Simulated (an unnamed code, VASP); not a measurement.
# One calculation of RuBrCl4, two programs

INCAR

```
PREC = Accurate ; ENCUT = 520
EDIFF = 1E-6 ; ISMEAR = 0
SIGMA = 0.1 ; LREAL = F
LASPH = T ; NELM = 150
ALGO = Normal ; ISIF = 2
LWAVE = F ; LCHARG = F
ISPIN = 2 ; MAGMOM = 1 0 0 0 0 0
LORBIT = 11 ; LMAXMIX = 4
GGA = PE ; NBANDS = 38
```

KPOINTS

```
Automatic mesh
0
Gamma
  4 4 4
```

Contents of POSCAR:

```
RuBrCl4
1.0
    5.1632481500      0.0000000000      0.0000000000
    0.0000000000      5.1632481500      0.0000000000
    0.0000000000      0.0000000000      5.1632481500
Ru Br Cl
1 1 4
Direct
    0.0000000000      0.0000000000      0.0000000000
    0.5000000000      0.5000000000      0.5000000000
    0.1480000000      0.1480000000      0.1480000000
    0.1480000000      0.8520000000      0.8520000000
    0.8520000000      0.8520000000      0.1480000000
    0.8520000000      0.1480000000      0.8520000000
```

Input for the unnamed code:

```yaml
crystal:
  lattice:
    - [5.16324815, 0.0, 0.0]
    - [0.0, 5.16324815, 0.0]
    - [0.0, 0.0, 5.16324815]
  atoms:
    - { symbol: Ru, position: [0.0, 0.0, 0.0], spin: 1.0 }
    - { symbol: Br, position: [0.5, 0.5, 0.5] }
    - { symbol: Cl, position: [0.148, 0.148, 0.148] }
    - { symbol: Cl, position: [0.148, 0.852, 0.852] }
    - { symbol: Cl, position: [0.852, 0.852, 0.148] }
    - { symbol: Cl, position: [0.852, 0.148, 0.852] }
basis:
  ecutwfc: 420
kpoints:
  mp_grid: { grid: [4, 4, 4] }
hamiltonian:
  xc: pbe
scf:
  occupations: { method: gaussian, width: 0.1 }
  lower_state_search: "off"
output:
  forces: true
  stress: true
  eigenvalues: true
  populations: true
magnetization:
  spin_polarized: true
```

Change from the starting cell: species swapped into the H4BrN type (P-43m, No. 215).

Alike in both runs: task single point; functional PBE; k mesh 4 × 4 × 4; occupations gaussian, width 0.1 eV; collinear spin.

|  | VASP | unnamed code |
| --- | --- | --- |
| version | VASP 6.6.1 | unnamed code |
| potentials or method | VASP PAW PBE potentials, release 64 (Ru_pv, Br, Cl) | scalar-relativistic, plane waves, PAW |
| plane-wave cutoff (eV) | 520 | 420 |
| valence electrons in the cell | 49 | 51 |

VASP gave:

```
gap on the k mesh at the Fermi level (eV) : none
rms of the force components (eV/Å)        : 63.690
net moment per atom (μB)                  : 0.00
```

**Question.** Which values does the unnamed code return?

**Answer.** gap on the k mesh at the Fermi level (eV): none; rms of the force components (eV/Å): 68.533; net moment per atom (μB): 0.00.

Atom by atom the forces differ by 4.843 eV/Å (rms over components). A gap of «none» marks a metal or a gap that the smearing closes. VASP's potentials hold 49 valence electrons a cell and the unnamed code's 51, so a difference there can come from the potentials and not from the codes. The unnamed code's warnings: seeded moment not kept.

Cost of the runs:

- unnamed code: 17 s of wall time on 1 thread of an Intel Xeon at 2.7 GHz, started by `dft run input.yaml --threads 1 --pin off --max-ram 2560MiB --backend cpu --events-out ev --progress --plain --runs-dir out`.

Each run was timed once on a host shared with other jobs, which can slow it. A time includes anything else that the run computed. The unnamed code was a development build.
